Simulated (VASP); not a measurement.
# Se (P6_3mc) in VASP: single point with PBE

Aim: the single point of Se with PBE.

Program: VASP 6.6.1. These are calculated values, not measurements. Logs are shortened: lines on timing, memory, paths and dates and some standing lists are left out, and cuts for length are marked.

## (1) The cell of the first run

The structure is hexagonal, space group P6_3mc (No. 186). The conventional cell has a = 3.642 Å, b = 3.642 Å, c = 10.011 Å, α = 90.00°, β = 90.00°, γ = 120.00°. Se (site symmetry 3m) has 3 Se at 2.10 Å within 2.8 Å. Se (site symmetry 3m) has 3 Se at 2.10 Å within 2.8 Å.

## (2) Single point, PBE

The input, INCAR:

```
PREC = Accurate
ENCUT = 500
EDIFF = 1E-6
ISMEAR = 0
SIGMA = 0.1
LREAL = False
LASPH = True
NELM = 120
ALGO = Normal
ISIF = 2
LWAVE = False
LCHARG = False
GGA = PE
NBANDS = 20
GGA_COMPAT = False
```

The input, KPOINTS:

```
regular mesh
0
Gamma
  6 6 2
```

The input, POSCAR:

```
Se
1.0
    3.6415298047      0.0000000000      0.0000000000
   -1.8207649024      3.1536573195      0.0000000000
    0.0000000000      0.0000000000     10.0105260254
Se
4
Direct
    0.0000000000      0.0000000000      0.0000000000
    0.0000000000      0.0000000000      0.5000000000
    0.3333333333      0.6666666667      0.0050000000
    0.6666666667      0.3333333333      0.5050000000
```

Potentials or basis: VASP PAW PBE potentials, release 64 (Se).

Command:

```sh
$ cat potpaw_PBE.64/Se/POTCAR > POTCAR
$ mpirun -np 1 vasp_std > vasp.out
```

OUTCAR:

```text
PREC = Accurate
   ENCUT = 500
   EDIFF = 1E-6
   ISMEAR = 0
   LREAL = False
   LASPH = True
   NELM = 120
   ISIF = 2
   GGA = PE

 ion  position               nearest neighbor table
   1  0.000  0.000  0.000-   3 2.10   3 2.10   3 2.10
   2  0.000  0.000  0.500-   4 2.10   4 2.10   4 2.10
   3  0.333  0.667  0.005-   1 2.10   1 2.10   1 2.10
   4  0.667  0.333  0.505-   2 2.10   2 2.10   2 2.10

  LATTYP: Found a hexagonal cell.
 ALAT       =     3.6415298047
 C/A-ratio  =     2.7489891783

  Lattice vectors:

 A1 = (   3.6415298047,   0.0000000000,   0.0000000000)
 A2 = (  -1.8207649024,   3.1536573195,   0.0000000000)
 A3 = (   0.0000000000,   0.0000000000,  10.0105260254)

Analysis of symmetry for initial positions (statically):
=====================================================================
 Subroutine PRICEL returns:
 Original cell was already a primitive cell.

 Routine SETGRP: Setting up the symmetry group for a
 hexagonal supercell.

 Subroutine GETGRP returns: Found 12 space group operations
 (whereof  6 operations were pure point group operations)
 out of a pool of 24 trial point group operations.

The static configuration has the point symmetry C_3v.
 The point group associated with its full space group is C_6v.

Analysis of symmetry for dynamics (positions and initial velocities):
=====================================================================
 Subroutine PRICEL returns:
 Original cell was already a primitive cell.

 Routine SETGRP: Setting up the symmetry group for a
 hexagonal supercell.

 Subroutine GETGRP returns: Found 12 space group operations
 (whereof  6 operations were pure point group operations)
 out of a pool of 24 trial point group operations.

The dynamic configuration has the point symmetry C_3v.
 The point group associated with its full space group is C_6v.

 Subroutine INISYM returns: Found 12 space group operations
 (whereof  6 operations are pure point group operations),
 and found     1 'primitive' translations

----------------------------------------------------------------------------------------

                                     Primitive cell

  volume of cell :     114.9623

  direct lattice vectors                    reciprocal lattice vectors
     3.641529805  0.000000000  0.000000000     0.274609863  0.158546078  0.000000000
    -1.820764902  3.153657320  0.000000000     0.000000000  0.317092156  0.000000000
     0.000000000  0.000000000 10.010526025     0.000000000  0.000000000  0.099894850

  length of vectors
     3.641529805  3.641529805 10.010526025     0.317092156  0.317092156  0.099894850

  position of ions in fractional coordinates (direct lattice)
     0.000000000  0.000000000  0.000000000
     0.000000000  0.000000000  0.500000000
     0.333333333  0.666666667  0.005000000
     0.666666667  0.333333333  0.505000000

  ion indices of the primitive-cell ions
   primitive index   ion index
                 1           1
                 2           2
                 3           3
                 4           4

----------------------------------------------------------------------------------------

 KPOINTS: regular mesh

Automatic generation of k-mesh.
 Grid dimensions read from file:
 generate k-points for:    6    6    2

 Generating k-lattice:

  Cartesian coordinates                     Fractional coordinates (reciprocal lattice)
     0.045768310  0.026424346  0.000000000     0.166666667 -0.000000000  0.000000000
     0.000000000  0.052848693  0.000000000     0.000000000  0.166666667  0.000000000
     0.000000000  0.000000000  0.049947425     0.000000000  0.000000000  0.500000000

  Length of vectors
     0.052848693  0.052848693  0.049947425

  Shift w.r.t. Gamma in fractional coordinates (k-lattice)
     0.000000000  0.000000000  0.000000000

 Subroutine IBZKPT returns following result:
 ===========================================

 Found     14 irreducible k-points:

 Following reciprocal coordinates:
            Coordinates               Weight
  0.000000  0.000000  0.000000      1.000000
  0.166667  0.000000  0.000000      6.000000
  0.333333  0.000000  0.000000      6.000000
  0.500000  0.000000  0.000000      3.000000
  0.166667  0.166667  0.000000      6.000000
  0.333333  0.166667  0.000000     12.000000
  0.333333  0.333333  0.000000      2.000000
  0.000000  0.000000  0.500000      1.000000
  0.166667  0.000000  0.500000      6.000000
  0.333333  0.000000  0.500000      6.000000
  0.500000  0.000000  0.500000      3.000000
  0.166667  0.166667  0.500000      6.000000
  0.333333  0.166667  0.500000     12.000000
  0.333333  0.333333  0.500000      2.000000
   k-points           NKPTS =     14   k-points in BZ     NKDIM =     14   number of bands    NBANDS=     20
   number of dos      NEDOS =    301   number of ions     NIONS =      4
   total plane-waves  NPLWV =  62720
   dimension x,y,z NGX =    28 NGY =   28 NGZ =   80
   dimension x,y,z NGXF=    56 NGYF=   56 NGZF=  160
   ions per type =               4
   NGX,Y,Z   is equivalent  to a cutoff of  12.78, 12.78, 13.29 a.u.
   NGXF,Y,Z  is equivalent  to a cutoff of  25.57, 25.57, 26.57 a.u.
 SYSTEM =  unknown system
   PREC   = accura    normal or accurate (medium, high low for compatibility)
   ISTART =      0    job   : 0-new  1-cont  2-samecut
   ICHARG =      2    charge: 1-file 2-atom 10-const
   ISPIN  =      1    spin polarized calculation?
   LNONCOLLINEAR =      F non collinear calculations
   LSORBIT =      F    spin-orbit coupling
   LASPH  =      T    aspherical Exc in radial PAW
   ENCUT  =  500.0 eV  36.75 Ry    6.06 a.u.   6.64  6.64 18.25*2*pi/ulx,y,z
   NELM   =    120;   NELMIN=  2; NELMDL= -5     # of ELM steps
   EDIFF  = 0.1E-05   stopping-criterion for ELM
   LREAL  =      F    real-space projection
   EDIFFG = 0.1E-04   stopping-criterion for IOM
   NSW    =      0    number of steps for IOM
   IBRION =     -1    ionic relax: 0-MD 1-quasi-New 2-CG
   NFREE  =      0    steps in history (QN), initial steepest desc. (CG)
   ISIF   =      2    stress and relaxation
   ISYM   =      2    0-nonsym 1-usesym 2-fastsym
   POTIM  = 0.5000    time-step for ionic-motion
   TEBEG  =    0.0;   TEEND  =   0.0 temperature during run
   PSTRESS=    0.0 pullay stress
   NELECT =      24.0000    total number of electrons
   NUPDOWN=      -1.0000    fix difference up-down
   EMIN   =  10.00;   EMAX   =-10.00  energy-range for DOS
   EFERMI =   0.00;   METHOD = LEGACY
   ISMEAR =     0;   SIGMA  =   0.10  broadening in eV -4-tet -1-fermi 0-gaus
   EFERMI_NEDOS =   21; number of points for ismear=-14 and -15
   IALGO  =     38    algorithm
   IMIX   =      4    mixing-type and parameters
     AMIX     =   0.40;   BMIX     =  1.00
     AMIX_MAG =   1.60;   BMIX_MAG =  1.00
  volume/ion in A,a.u.               =      28.74       193.95
  Fermi-wavevector in a.u.,A,eV,Ry     =   0.971166  1.835238 12.832518  0.943163
  Thomas-Fermi vector in A             =   2.101361
   LORBIT       =      0    0 simple, 1 ext, 2 COOP (PROOUT), +10 PAW based schemes
   GGA     = PE    functional components
   LHFCALC =     F    Hartree Fock is set to
   AEXX    =    0.0000 exact exchange contribution
   IVDW    =     0    specifies the selected vdW correction
   LEPSILON=     F    determine dielectric tensor
   LRPA    =     F    only Hartree local field effects (RPA)
 non-spin polarized calculation
 Gauss-broadening in eV      SIGMA  =   0.10
  energy-cutoff  :      500.00
  volume of cell :      114.96
 maximum number of plane-waves:      2977
 NGX is ok and might be reduce to    28

 number of electron      23.9999998 magnetization

 Free energy of the ion-electron system (eV)
  ---------------------------------------------------
  ext. energy  EPLUGINS =         0.00000000
  ---------------------------------------------------
  free energy    TOTEN  =        -3.60022488 eV

  energy without entropy =       -3.57631671  energy(sigma->0) =       -3.58827080

 E-fermi :   3.3637     XC(G=0):  -7.8124

 val. band max:        3.2746084830   @ k =   0.1667   0.0000   0.0000
 cond. band min:       3.4034291400   @ k =   0.1667   0.1667   0.0000
 fundamental gap:      0.1288206570
 Fermi energy:         3.3637075585

 k-point     1 :       0.0000    0.0000    0.0000
  band No.  band energies     occupation
      1     -16.5586      2.00000
      2     -16.5486      2.00000
      3      -3.8691      2.00000
      4      -3.8523      2.00000
      5      -3.8523      2.00000
      6      -3.8495      2.00000
[... 12 lines left out ...]
     19       9.1102      0.00000
     20      10.2689      0.00000

 k-point     2 :       0.1667    0.0000    0.0000
  band No.  band energies     occupation
      1     -16.2012      2.00000
      2     -16.1913      2.00000
      3      -7.0977      2.00000
      4      -7.0924      2.00000
      5      -4.3458      2.00000
      6      -4.3403      2.00000
[... 12 lines left out ...]
     19       9.4977      0.00000
     20      11.4842      0.00000

 k-point     3 :       0.3333    0.0000    0.0000
  band No.  band energies     occupation
      1     -15.1862      2.00000
      2     -15.1773      2.00000
      3     -10.1118      2.00000
      4     -10.1053      2.00000
      5      -5.0920      2.00000
      6      -5.0851      2.00000
[... 12 lines left out ...]
     19      10.3381      0.00000
     20      10.4925      0.00000

 k-point     4 :       0.5000    0.0000    0.0000
  band No.  band energies     occupation
      1     -14.1948      2.00000
      2     -14.1901      2.00000
      3     -11.7844      2.00000
      4     -11.7815      2.00000
      5      -5.3952      2.00000
      6      -5.3878      2.00000
[... 12 lines left out ...]
     19       9.8967      0.00000
     20      10.1161      0.00000

 k-point     5 :       0.1667    0.1667    0.0000
  band No.  band energies     occupation
      1     -15.5061      2.00000
      2     -15.4967      2.00000
      3      -9.2917      2.00000
      4      -9.2872      2.00000
      5      -5.3442      2.00000
      6      -5.3407      2.00000
[... 12 lines left out ...]
     19       9.3291      0.00000
     20      10.1458      0.00000

 k-point     6 :       0.3333    0.1667    0.0000
  band No.  band energies     occupation
      1     -14.2771      2.00000
      2     -14.2697      2.00000
      3     -11.5151      2.00000
      4     -11.5104      2.00000
      5      -6.1967      2.00000
      6      -6.1920      2.00000
[... 12 lines left out ...]
     19      10.4055      0.00000
     20      11.0841      0.00000

 k-point     7 :       0.3333    0.3333    0.0000
  band No.  band energies     occupation
      1     -12.9602      2.00000
      2     -12.9563      2.00000
      3     -12.9563      2.00000
      4     -12.9510      2.00000
      5      -6.9251      2.00000
      6      -6.9251      2.00000
[... 12 lines left out ...]
     19       9.4646      0.00000
     20      10.2563      0.00000

 k-point     8 :       0.0000    0.0000    0.5000
  band No.  band energies     occupation
      1     -16.5536      2.00000
      2     -16.5536      2.00000
      3      -3.8509      2.00000
      4      -3.8509      2.00000
      5      -3.8509      2.00000
      6      -3.8509      2.00000
[... 12 lines left out ...]
     19      10.2405      0.00000
     20      10.2405      0.00000

 k-point     9 :       0.1667    0.0000    0.5000
  band No.  band energies     occupation
      1     -16.1963      2.00000
      2     -16.1963      2.00000
      3      -7.0950      2.00000
      4      -7.0950      2.00000
      5      -4.3430      2.00000
      6      -4.3430      2.00000
[... 12 lines left out ...]
     19      11.7204      0.00000
     20      11.7325      0.00000

 k-point    10 :       0.3333    0.0000    0.5000
  band No.  band energies     occupation
      1     -15.1817      2.00000
      2     -15.1817      2.00000
      3     -10.1085      2.00000
      4     -10.1085      2.00000
      5      -5.0886      2.00000
      6      -5.0886      2.00000
[... 12 lines left out ...]
     19      10.6446      0.00000
     20      10.6483      0.00000

 k-point    11 :       0.5000    0.0000    0.5000
  band No.  band energies     occupation
      1     -14.1924      2.00000
      2     -14.1924      2.00000
      3     -11.7830      2.00000
      4     -11.7830      2.00000
      5      -5.3915      2.00000
      6      -5.3915      2.00000
[... 12 lines left out ...]
     19      10.0395      0.00000
     20      10.0398      0.00000

 k-point    12 :       0.1667    0.1667    0.5000
  band No.  band energies     occupation
      1     -15.5014      2.00000
      2     -15.5014      2.00000
      3      -9.2894      2.00000
      4      -9.2894      2.00000
      5      -5.3425      2.00000
      6      -5.3425      2.00000
[... 12 lines left out ...]
     19       9.5286      0.00000
     20       9.5286      0.00000

 k-point    13 :       0.3333    0.1667    0.5000
  band No.  band energies     occupation
      1     -14.2734      2.00000
      2     -14.2734      2.00000
      3     -11.5128      2.00000
      4     -11.5128      2.00000
      5      -6.1944      2.00000
      6      -6.1944      2.00000
[... 12 lines left out ...]
     19      10.6896      0.00000
     20      10.6896      0.00000

 k-point    14 :       0.3333    0.3333    0.5000
  band No.  band energies     occupation
      1     -12.9563      2.00000
      2     -12.9563      2.00000
      3     -12.9556      2.00000
      4     -12.9556      2.00000
      5      -6.9252      2.00000
      6      -6.9252      2.00000
[... 12 lines left out ...]
     19      10.4642      0.00000
     20      10.4642      0.00000

------------------------ aborting loop because EDIFF is reached ----------------------------------------

  FORCE on cell =-STRESS in cart. coord.  units (eV):
  Direction    XX          YY          ZZ          XY          YZ          ZX
  --------------------------------------------------------------------------------------
  -------------------------------------------------------------------------------------
  Total       52.2961236     52.2961236     -0.0150563     -0.0000000      0.0000000      0.0000000
  in kB      728.8276029    728.8276029     -0.2098329     -0.0000000      0.0000000      0.0000000
  external PRESSURE =     485.8151243 kB  Pullay stress =       0.0000000 kB

 VOLUME and BASIS-vectors are now :
 -----------------------------------------------------------------------------
  energy-cutoff  :      500.00
  volume of cell :      114.96
      direct lattice vectors                 reciprocal lattice vectors
     3.641529805  0.000000000  0.000000000     0.274609863  0.158546078  0.000000000
    -1.820764902  3.153657320  0.000000000     0.000000000  0.317092156  0.000000000
     0.000000000  0.000000000 10.010526025     0.000000000  0.000000000  0.099894850

 POSITION                                       TOTAL-FORCE (eV/Angst)
 -----------------------------------------------------------------------------------
      0.00000      0.00000      0.00000        -0.000000      0.000000     -0.790167
      0.00000      0.00000      5.00526        -0.000000      0.000000     -0.790167
     -0.00000      2.10244      0.05005        -0.000000      0.000000      0.790167
      1.82076      1.05122      5.05532         0.000000     -0.000000      0.790167
 -----------------------------------------------------------------------------------
    total drift:                                0.000000      0.000000     -0.000226

  FREE ENERGIE OF THE ION-ELECTRON SYSTEM (eV)
  ---------------------------------------------------
  free  energy   TOTEN  =        -3.6002248848 eV

  energy  without entropy=       -3.5763167133  energy(sigma->0) =       -3.58827080
```

Wall time 29 s (1 thread of Intel Xeon Platinum 8259CL at 2.50GHz (Skylake/Cascade Lake), shared host); peak memory 0.23 GiB.

Results:

* Free energy: -3.6002 eV
* Pressure: 48.6 GPa
* Largest force: 0.790 eV/Å
* Band gap on the k mesh: zero (bands 12 and 13 overlap by 1.82 eV)

Forces on the atoms (eV/Å):
```
Se   0.000  0.000 -0.790
Se   0.000  0.000 -0.790
Se   0.000  0.000  0.790
Se   0.000  0.000  0.790
```

Caveat: the stress differs along the axes, from -0 to 73 GPa; this functional lacks dispersion, which binds layers or chains, so the pressure and a relaxed spacing across them are unreliable.

The gap in the log of VASP goes by the Fermi energy; the results here count the filled bands.